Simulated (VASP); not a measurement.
# Zn36H6C3O37: single point with PBE+D3(BJ)

System: Zn36H6C3O37, a slab with vacuum.

```
Zn O C H
1.0
     9.75000    0.00000    0.00000
     0.00000   10.41400    0.00000
     0.00000    0.00000   22.06736
Zn O C H
36 37 3 6
Direct
  0.16667 0.00000 0.11329
  0.00000 0.25000 0.15580
  0.00234 0.00035 0.24144
  0.16769 0.25430 0.28307
  0.17365 0.99581 0.36844
  0.99942 0.25442 0.41289
  0.16667 0.50000 0.11329
  0.00000 0.75000 0.15580
  0.99503 0.49939 0.23962
  0.16786 0.74853 0.28174
  0.16460 0.49896 0.36727
  0.99469 0.75051 0.41035
  0.50000 0.00000 0.11329
  0.33333 0.25000 0.15580
  0.33791 0.00546 0.24244
  0.49945 0.24692 0.28478
  0.50003 0.00514 0.36855
  0.33457 0.25542 0.40906
  0.50000 0.50000 0.11329
  0.33333 0.75000 0.15580
  0.33449 0.49683 0.24124
  0.50408 0.74800 0.28315
  0.49793 0.50009 0.36752
  0.33541 0.75166 0.41061
  0.83333 0.00000 0.11329
  0.66667 0.25000 0.15580
  0.67013 0.99689 0.23927
  0.83199 0.24857 0.28597
  0.83699 0.00091 0.36963
  0.66765 0.25247 0.41001
  0.83333 0.50000 0.11329
  0.66667 0.75000 0.15580
  0.66655 0.49664 0.24155
  0.83281 0.75222 0.28447
  0.83530 0.49534 0.36835
  0.66440 0.75081 0.41076
  0.16667 0.18850 0.11329
  0.00000 0.43850 0.15580
  0.00096 0.18604 0.23736
  0.16868 0.44099 0.28234
  0.16714 0.18959 0.36717
  0.99391 0.43750 0.41111
  0.16667 0.68850 0.11329
  0.00000 0.93850 0.15580
  0.99991 0.68973 0.24092
  0.16760 0.93667 0.28286
  0.16165 0.68983 0.36715
  0.00016 0.94060 0.41107
  0.50000 0.18850 0.11329
  0.33333 0.43850 0.15580
  0.33209 0.19202 0.24112
  0.50301 0.43953 0.28431
  0.49609 0.19129 0.36678
  0.33931 0.43731 0.40988
  0.50000 0.68850 0.11329
  0.33333 0.93850 0.15580
  0.33199 0.69383 0.24175
  0.50125 0.93628 0.28408
  0.50122 0.68535 0.36635
  0.33469 0.93898 0.41176
  0.83333 0.18850 0.11329
  0.66667 0.43850 0.15580
  0.66959 0.18875 0.23917
  0.83593 0.43562 0.28125
  0.83015 0.19046 0.36729
  0.66454 0.43719 0.41092
  0.83333 0.68850 0.11329
  0.66667 0.93850 0.15580
  0.67332 0.69235 0.24033
  0.83260 0.94167 0.28424
  0.83613 0.68941 0.36945
  0.66523 0.93578 0.41034
  0.33328 0.75109 0.50270
  0.33320 0.74725 0.55370
  0.23902 0.83664 0.58914
  0.42642 0.66521 0.59155
  0.29987 0.89674 0.61821
  0.17384 0.77512 0.62076
  0.17324 0.89584 0.56367
  0.48352 0.60766 0.56256
  0.48934 0.72218 0.62002
  0.36405 0.60168 0.61787
```

```yaml
Program: VASP 6.6.1
Task: single point
Functional: PBE
Dispersion: D3(BJ)
Potentials_or_basis: VASP PAW PBE potentials, release 64 (Zn, O, C, H)
Cutoff: 520 eV
k_mesh: 1 × 1 × 1
Occupations: gaussian, width 0.03 eV
Spin: no spin polarisation
Dipole_correction: no
Further_INCAR_settings: LREAL = Auto; ALGO = Normal; EDIFF = 1e-06; NBANDS = 383; NELMDL = -8
```

The largest force is 10.616 eV/Å and the dispersion energy per atom is -0.154 eV.

Forces on the atoms (eV/Å):
```
Zn    0.011   1.149   1.125
Zn   -0.040  -0.734  -1.092
Zn   -0.049  -0.192   0.231
Zn   -0.513  -0.398  -0.358
Zn   -0.371  -0.393   0.595
Zn    0.204   0.334  -1.471
Zn   -0.016   1.203   1.067
Zn   -0.017  -0.753  -0.693
Zn    0.570   0.408   0.259
Zn   -0.293   0.112   0.087
Zn    0.169  -0.342   0.960
Zn    0.754   1.400  -0.879
Zn   -0.091   1.151   1.079
Zn   -0.022  -0.839  -0.889
Zn   -0.264  -0.574   0.047
Zn    0.372   0.340  -1.148
Zn   -0.115  -1.316   0.709
Zn   -0.407   0.558  -0.926
Zn    0.027   1.180   1.070
Zn   -0.014  -0.739  -0.620
Zn    0.226   0.664   0.097
Zn   -0.170   0.095  -0.474
Zn    0.415  -0.616   0.831
Zn   -0.240   0.619  -1.048
Zn    0.095   1.207   1.053
Zn    0.044  -0.771  -0.909
Zn   -0.304   0.319   0.656
Zn    0.309  -0.177  -1.415
Zn   -0.330  -0.799   0.604
Zn   -0.343   0.949  -0.989
Zn   -0.023   1.197   1.038
Zn    0.024  -0.824  -0.871
Zn    0.146   0.499   0.015
Zn    0.403   0.076  -0.245
Zn   -0.696  -0.121   0.314
Zn    0.031   0.852  -1.232
O     0.089  -0.496  -0.085
O     0.033   0.062  -1.107
O    -0.044   0.538   1.487
O    -0.434   0.141  -0.286
O    -0.305   0.007   1.201
O     0.880  -0.297   0.268
O     0.015  -0.593  -0.051
O    -0.038   0.038  -0.932
O    -0.227  -0.111   0.367
O     0.164   0.446  -0.369
O     0.329  -0.182   1.159
O     0.299  -0.553   0.154
O    -0.029  -0.517  -0.023
O     0.039   0.114  -0.861
O     0.230   0.119   0.354
O    -0.229  -0.250  -0.805
O     0.555  -0.083   1.463
O    -1.008  -0.065   0.210
O     0.012  -0.562  -0.011
O     0.059   0.229  -0.723
O     0.656  -0.769   0.037
O     0.178   0.484  -0.515
O     0.019   0.383   1.191
O     0.326   0.122  -0.357
O    -0.043  -0.547  -0.143
O    -0.028   0.151  -0.886
O    -0.363  -0.021   0.960
O    -0.346   0.242   0.229
O     0.366  -0.243   1.665
O     0.230  -0.252  -0.016
O     0.007  -0.579  -0.087
O    -0.017  -0.007  -1.200
O    -0.449  -0.591   0.459
O     0.256  -0.006  -0.364
O    -0.782  -0.566   0.642
O     0.179  -0.111   0.046
O     0.142  -0.575 -10.599
C    -0.564   1.085  10.410
C    -0.310  -2.034   1.726
C    -1.245   0.337  -0.349
H     0.517   0.425   0.581
H     0.579   0.648  -0.567
H    -0.785   0.683  -1.245
H     1.438  -1.179  -1.296
H     0.694   0.677   0.857
H    -0.522  -0.467   0.835
```

Levels at points of the mesh, in eV from the Fermi level:
```tsv
k point	band 334	band 335	band 336	band 337	band 338	band 339
(0.00, 0.00, 0.00)	-0.39	-0.31	-0.16	0.29	1.16	1.94
```

Run time: 11 min on 4 MPI ranks on AMD EPYC 7R43 64-Core Processor (Zen 3), with other jobs on the host, peak memory 0.61 GiB a rank.

Caveat: the k points lie up to 0.64 Å⁻¹ apart; there is no dipole correction, which matters where the two faces differ.
